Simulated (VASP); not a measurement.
# MgSe (an interface model) in VASP: a series of runs

MgSe (an interface model) is run at these levels: PBEsol; tasks: single point.

Program: VASP 6.6.1. These are calculated values, not measurements. Logs are shortened: lines on timing, memory, paths and dates and some standing lists are left out, and cuts for length are marked.

### 1 The cell of the first run

The cell holds layers of an interface, 16 atoms: a = 4.198 Å, b = 4.198 Å, c = 27.421 Å, α = 90.00°, β = 90.00°, γ = 120.00°.

### 2 Single point, PBEsol

The input, INCAR:

```
SYSTEM = MgSe
ALGO     = Normal         ! electronic algorithm
EDIFF    = 1E-6           ! SCF threshold, eV
ENCUT    = 520            ! plane-wave cutoff, eV
GGA      = PS             ! functional
GGA_COMPAT= .FALSE.      
ISIF     = 2              ! what is computed and relaxed
ISMEAR   = 0              ! smearing method
LASPH    = .TRUE.         ! aspherical terms in the spheres
LCHARG   = .FALSE.        ! write CHGCAR
LREAL    = .FALSE.        ! projectors in reciprocal space
LWAVE    = .FALSE.        ! write WAVECAR
NBANDS   = 46             ! bands
NELM     = 120            ! most SCF steps
PREC     = Accurate       ! precision mode
SIGMA    = 0.03           ! smearing width, eV
```

The input, KPOINTS:

```
k-points
0
G
  6 6 1
  0 0 0
```

The input, POSCAR:

```
MgSe
1.0
    4.1979968525      0.0000000288      0.0000000000
   -2.0989984512      3.6355719048      0.0000000000
    0.0000000000      0.0000000000     27.4212019260
Mg Se
8 8
Direct
    0.0000000000      0.0000000000      0.0000000000
    0.3333333333      0.6666666667      0.1249999909
    0.6666666667      0.3333333333      0.2499999818
    0.0000000000      0.0000000000      0.3749999727
    0.3333333333      0.6666666667      0.4999999636
    0.6666666667      0.3333333333      0.6249999909
    0.0000000000      0.0000000000      0.7499999818
    0.3333333333      0.6666666667      0.8749999727
    0.0000000000      0.0000000000      0.0937500114
    0.3333333333      0.6666666667      0.2187500023
    0.6666666667      0.3333333333      0.3437499932
    0.0000000000      0.0000000000      0.4687499841
    0.3333333333      0.6666666667      0.5937499750
    0.6666666667      0.3333333333      0.7187499659
    0.0000000000      0.0000000000      0.8437499568
    0.3333333333      0.6666666667      0.9687499477
```

Potentials or basis: VASP PAW PBE potentials, release 64 (Mg, Se).

On the command line:

```
> cat potpaw_PBE.64/Mg/POTCAR potpaw_PBE.64/Se/POTCAR > POTCAR
> mpirun -np 1 vasp_std > vasp.out
```

OUTCAR:

```text
SYSTEM = MgSe
   EDIFF = 1E-6
   ENCUT = 520
   GGA = PS
   ISIF = 2
   ISMEAR = 0
   LASPH = .TRUE.
   LREAL = .FALSE.
   NELM = 120
   PREC = Accurate

 ion  position               nearest neighbor table
   1  0.000  0.000  0.000-   9 2.57  16 2.57  16 2.57  16 2.57
   2  0.333  0.667  0.125-   9 2.57   9 2.57   9 2.57  10 2.57
   3  0.667  0.333  0.250-  10 2.57  10 2.57  10 2.57  11 2.57
   4  0.000  0.000  0.375-  11 2.57  11 2.57  11 2.57  12 2.57
   5  0.333  0.667  0.500-  12 2.57  12 2.57  12 2.57  13 2.57
   6  0.667  0.333  0.625-  14 2.57  13 2.57  13 2.57  13 2.57
[... 8 lines left out ...]
  15  0.000  0.000  0.844-   7 2.57   8 2.57   8 2.57   8 2.57
  16  0.333  0.667  0.969-   8 2.57   1 2.57   1 2.57   1 2.57

  LATTYP: Found a hexagonal cell.
 ALAT       =     4.1979968525
 C/A-ratio  =     6.5319729598

  Lattice vectors:

 A1 = (   4.1979968525,   0.0000000288,   0.0000000000)
 A2 = (  -2.0989984512,   3.6355719048,   0.0000000000)
 A3 = (   0.0000000000,   0.0000000000,  27.4212019260)

Analysis of symmetry for initial positions (statically):
=====================================================================
 Subroutine PRICEL returns:
 Original cell was already a primitive cell.

 Routine SETGRP: Setting up the symmetry group for a
 hexagonal supercell.

 Subroutine GETGRP returns: Found  6 space group operations
 (whereof  6 operations were pure point group operations)
 out of a pool of 24 trial point group operations.

The static configuration has the point symmetry C_3v.

Analysis of symmetry for dynamics (positions and initial velocities):
=====================================================================
 Subroutine PRICEL returns:
 Original cell was already a primitive cell.

 Routine SETGRP: Setting up the symmetry group for a
 hexagonal supercell.

 Subroutine GETGRP returns: Found  6 space group operations
 (whereof  6 operations were pure point group operations)
 out of a pool of 24 trial point group operations.

The dynamic configuration has the point symmetry C_3v.

 Subroutine INISYM returns: Found  6 space group operations
 (whereof  6 operations are pure point group operations),
 and found     1 'primitive' translations

----------------------------------------------------------------------------------------

                                     Primitive cell

  volume of cell :     418.5057

  direct lattice vectors                    reciprocal lattice vectors
     4.197996853  0.000000029  0.000000000     0.238208848  0.137529945  0.000000000
    -2.098998451  3.635571905  0.000000000    -0.000000002  0.275059887  0.000000000
     0.000000000  0.000000000 27.421201926     0.000000000  0.000000000  0.036468132

  length of vectors
     4.197996853  4.197996852 27.421201926     0.275059887  0.275059887  0.036468132

  position of ions in fractional coordinates (direct lattice)
     0.000000000  0.000000000  0.000000000
     0.333333333  0.666666667  0.124999991
     0.666666667  0.333333333  0.249999982
     0.000000000  0.000000000  0.374999973
     0.333333333  0.666666667  0.499999964
     0.666666667  0.333333333  0.624999991
[... 8 lines left out ...]
     0.000000000  0.000000000  0.843749957
     0.333333333  0.666666667  0.968749948

  ion indices of the primitive-cell ions
   primitive index   ion index
                 1           1
                 2           2
                 3           3
                 4           4
                 5           5
                 6           6
[... 8 lines left out ...]
                15          15
                16          16

----------------------------------------------------------------------------------------

 KPOINTS: k-points

Automatic generation of k-mesh.
 Grid dimensions read from file:
 generate k-points for:    6    6    1

 Generating k-lattice:

  Cartesian coordinates                     Fractional coordinates (reciprocal lattice)
     0.039701475  0.022921657  0.000000000     0.166666667  0.000000000  0.000000000
    -0.000000000  0.045843314  0.000000000    -0.000000000  0.166666667  0.000000000
     0.000000000  0.000000000  0.036468132     0.000000000  0.000000000  1.000000000

  Length of vectors
     0.045843314  0.045843314  0.036468132

  Shift w.r.t. Gamma in fractional coordinates (k-lattice)
     0.000000000  0.000000000  0.000000000

 Subroutine IBZKPT returns following result:
 ===========================================

 Found      7 irreducible k-points:

 Following reciprocal coordinates:
            Coordinates               Weight
  0.000000  0.000000  0.000000      1.000000
  0.166667  0.000000  0.000000      6.000000
  0.333333  0.000000  0.000000      6.000000
  0.500000  0.000000  0.000000      3.000000
  0.166667  0.166667  0.000000      6.000000
  0.333333  0.166667  0.000000     12.000000
  0.333333  0.333333  0.000000      2.000000
   k-points           NKPTS =      7   k-points in BZ     NKDIM =      7   number of bands    NBANDS=     46
   number of dos      NEDOS =    301   number of ions     NIONS =     16
   total plane-waves  NPLWV = 215040
   dimension x,y,z NGX =    32 NGY =   32 NGZ =  210
   dimension x,y,z NGXF=    64 NGYF=   64 NGZF=  420
   ions per type =               8   8
   NGX,Y,Z   is equivalent  to a cutoff of  12.67, 12.67, 12.73 a.u.
   NGXF,Y,Z  is equivalent  to a cutoff of  25.34, 25.34, 25.46 a.u.
 SYSTEM =  MgSe
   PREC   = accura    normal or accurate (medium, high low for compatibility)
   ISTART =      0    job   : 0-new  1-cont  2-samecut
   ICHARG =      2    charge: 1-file 2-atom 10-const
   ISPIN  =      1    spin polarized calculation?
   LNONCOLLINEAR =      F non collinear calculations
   LSORBIT =      F    spin-orbit coupling
   LASPH  =      T    aspherical Exc in radial PAW
   ENCUT  =  520.0 eV  38.22 Ry    6.18 a.u.   7.81  7.81 50.99*2*pi/ulx,y,z
   NELM   =    120;   NELMIN=  2; NELMDL= -5     # of ELM steps
   EDIFF  = 0.1E-05   stopping-criterion for ELM
   LREAL  =      F    real-space projection
   EDIFFG = 0.1E-04   stopping-criterion for IOM
   NSW    =      0    number of steps for IOM
   IBRION =     -1    ionic relax: 0-MD 1-quasi-New 2-CG
   NFREE  =      0    steps in history (QN), initial steepest desc. (CG)
   ISIF   =      2    stress and relaxation
   ISYM   =      2    0-nonsym 1-usesym 2-fastsym
   POTIM  = 0.5000    time-step for ionic-motion
   TEBEG  =    0.0;   TEEND  =   0.0 temperature during run
   PSTRESS=    0.0 pullay stress
   NELECT =      64.0000    total number of electrons
   NUPDOWN=      -1.0000    fix difference up-down
   EMIN   =  10.00;   EMAX   =-10.00  energy-range for DOS
   EFERMI =   0.00;   METHOD = LEGACY
   ISMEAR =     0;   SIGMA  =   0.03  broadening in eV -4-tet -1-fermi 0-gaus
   EFERMI_NEDOS =   21; number of points for ismear=-14 and -15
   IALGO  =     38    algorithm
   IMIX   =      4    mixing-type and parameters
     AMIX     =   0.40;   BMIX     =  1.00
     AMIX_MAG =   1.60;   BMIX_MAG =  1.00
  volume/ion in A,a.u.               =      26.16       176.51
  Fermi-wavevector in a.u.,A,eV,Ry     =   0.875456  1.654372 10.427823  0.766423
  Thomas-Fermi vector in A             =   1.995129
   LORBIT       =      0    0 simple, 1 ext, 2 COOP (PROOUT), +10 PAW based schemes
   GGA     = PS    functional components
   LHFCALC =     F    Hartree Fock is set to
   AEXX    =    0.0000 exact exchange contribution
   IVDW    =     0    specifies the selected vdW correction
   LEPSILON=     F    determine dielectric tensor
   LRPA    =     F    only Hartree local field effects (RPA)
 non-spin polarized calculation
 Gauss-broadening in eV      SIGMA  =   0.03
  energy-cutoff  :      520.00
  volume of cell :      418.51
 maximum number of plane-waves:     11286
 NGX is ok and might be reduce to    32
   NGX = 15   NGY = 15   NGZ =101

 number of electron      64.0000000 magnetization

 Free energy of the ion-electron system (eV)
  ---------------------------------------------------
  ext. energy  EPLUGINS =         0.00000000
  ---------------------------------------------------
  free energy    TOTEN  =       -64.06333909 eV

  energy without entropy =      -64.06333909  energy(sigma->0) =      -64.06333909

 E-fermi :   0.7941     XC(G=0):  -8.3711

 val. band max:        0.6277874862   @ k =   0.0000   0.0000   0.0000
 cond. band min:       3.1484919445   @ k =   0.0000   0.0000   0.0000
 fundamental gap:      2.5207044584
 Fermi energy:         0.7940908910

 k-point     1 :       0.0000    0.0000    0.0000
  band No.  band energies     occupation
      1     -11.0397      2.00000
      2     -10.9627      2.00000
      3     -10.9471      2.00000
      4     -10.7659      2.00000
      5     -10.7657      2.00000
      6     -10.5646      2.00000
[... 36 lines left out ...]
     43       7.4692      0.00000
     44       7.5350      0.00000

 k-point     2 :       0.1667    0.0000    0.0000
  band No.  band energies     occupation
      1     -10.9254      2.00000
      2     -10.8541      2.00000
      3     -10.8380      2.00000
      4     -10.6765      2.00000
      5     -10.6725      2.00000
      6     -10.4952      2.00000
[... 36 lines left out ...]
     43       6.7518      0.00000
     44       6.7877      0.00000

 k-point     3 :       0.3333    0.0000    0.0000
  band No.  band energies     occupation
      1     -10.6583      2.00000
      2     -10.6085      2.00000
      3     -10.5817      2.00000
      4     -10.4956      2.00000
      5     -10.4609      2.00000
      6     -10.3707      2.00000
[... 36 lines left out ...]
     43       6.5058      0.00000
     44       6.5836      0.00000

 k-point     4 :       0.5000    0.0000    0.0000
  band No.  band energies     occupation
      1     -10.4820      2.00000
      2     -10.4451      2.00000
      3     -10.4264      2.00000
      4     -10.3736      2.00000
      5     -10.3734      2.00000
      6     -10.3176      2.00000
[... 36 lines left out ...]
     43       6.1770      0.00000
     44       6.4613      0.00000

 k-point     5 :       0.1667    0.1667    0.0000
  band No.  band energies     occupation
      1     -10.7329      2.00000
      2     -10.6730      2.00000
      3     -10.6566      2.00000
      4     -10.5296      2.00000
      5     -10.5294      2.00000
      6     -10.3937      2.00000
[... 36 lines left out ...]
     43       6.7014      0.00000
     44       6.7485      0.00000

 k-point     6 :       0.3333    0.1667    0.0000
  band No.  band energies     occupation
      1     -10.4898      2.00000
      2     -10.4549      2.00000
      3     -10.4235      2.00000
      4     -10.3952      2.00000
      5     -10.3522      2.00000
      6     -10.3245      2.00000
[... 36 lines left out ...]
     43       6.4867      0.00000
     44       6.6327      0.00000

 k-point     7 :       0.3333    0.3333    0.0000
  band No.  band energies     occupation
      1     -10.3656      2.00000
      2     -10.3516      2.00000
      3     -10.3365      2.00000
      4     -10.3214      2.00000
      5     -10.3206      2.00000
      6     -10.3063      2.00000
[... 36 lines left out ...]
     43       6.9731      0.00000
     44       6.9777      0.00000
 [bands above 44 left out]

------------------------ aborting loop because EDIFF is reached ----------------------------------------

  FORCE on cell =-STRESS in cart. coord.  units (eV):
  Direction    XX          YY          ZZ          XY          YZ          ZX
  --------------------------------------------------------------------------------------
  -------------------------------------------------------------------------------------
  Total        0.0902396      0.0902396     -0.1220782     -0.0000000      0.0000000      0.0000000
  in kB        0.3454668      0.3454668     -0.4673553     -0.0000000      0.0000000      0.0000000
  external PRESSURE =       0.0745261 kB  Pullay stress =       0.0000000 kB

 VOLUME and BASIS-vectors are now :
 -----------------------------------------------------------------------------
  energy-cutoff  :      520.00
  volume of cell :      418.51
      direct lattice vectors                 reciprocal lattice vectors
     4.197996853  0.000000029  0.000000000     0.238208848  0.137529945  0.000000000
    -2.098998451  3.635571905  0.000000000    -0.000000002  0.275059887  0.000000000
     0.000000000  0.000000000 27.421201926     0.000000000  0.000000000  0.036468132

 POSITION                                       TOTAL-FORCE (eV/Angst)
 -----------------------------------------------------------------------------------
      0.00000      0.00000      0.00000        -0.000000     -0.000000     -0.019075
     -0.00000      2.42371      3.42765         0.000000     -0.000000     -0.046409
      2.09900      1.21186      6.85530         0.000000      0.000000     -0.008456
      0.00000      0.00000     10.28295         0.000000      0.000000     -0.008272
     -0.00000      2.42371     13.71060         0.000000     -0.000000     -0.008248
      2.09900      1.21186     17.13825        -0.000000      0.000000     -0.008277
[... 8 lines left out ...]
      0.00000      0.00000     23.13664         0.000000     -0.000000      0.003196
     -0.00000      2.42371     26.56429        -0.000000      0.000000      0.019515
 -----------------------------------------------------------------------------------
    total drift:                               -0.000000     -0.000000      0.001515

  FREE ENERGIE OF THE ION-ELECTRON SYSTEM (eV)
  ---------------------------------------------------
  free  energy   TOTEN  =       -64.0633390922 eV

  energy  without entropy=      -64.0633390922  energy(sigma->0) =      -64.06333909
```

It took 2.9 min on 1 thread of Intel Xeon 8481C, shared host; peak memory 0.53 GiB.

Results:

```yaml
Free_energy: -64.0633 eV
Pressure: 0.0 GPa
Largest_force: 0.046 eV/Å
Band_gap_on_the_k_mesh: 2.52 eV
```

Forces on the atoms (eV/Å):
```
Mg   0.000  0.000 -0.019
Mg   0.000  0.000 -0.046
Mg   0.000  0.000 -0.008
Mg   0.000  0.000 -0.008
Mg   0.000  0.000 -0.008
Mg   0.000  0.000 -0.008
Mg   0.000  0.000 -0.009
Mg   0.000  0.000  0.019
Se   0.000  0.000  0.024
Se   0.000  0.000  0.008
Se   0.000  0.000  0.008
Se   0.000  0.000  0.008
Se   0.000  0.000  0.008
Se   0.000  0.000  0.009
Se   0.000  0.000  0.003
Se   0.000  0.000  0.020
```

Stress tensor (GPa, compression positive):
```
 0.03  0.00  0.00
 0.00  0.03  0.00
 0.00  0.00 -0.05
```

Levels at points of the mesh, in eV from the valence-band top:
```tsv
k point	band 28	band 29	band 30	band 31	band 32	band 33	band 34	band 35	band 36	band 37
(0.00, 0.00, 0.00)	-0.07	-0.07	-0.02	0.00	0.00	2.52	3.27	3.31	4.03	4.09
(0.50, 0.00, 0.00)	-0.66	-0.53	-0.51	-0.49	-0.38	3.37	3.58	3.98	4.11	4.22
```

Caveat: the PAW data sets were made with another functional, which shifts forces and pressure a little.

(Part 1 of 2 ends here.)
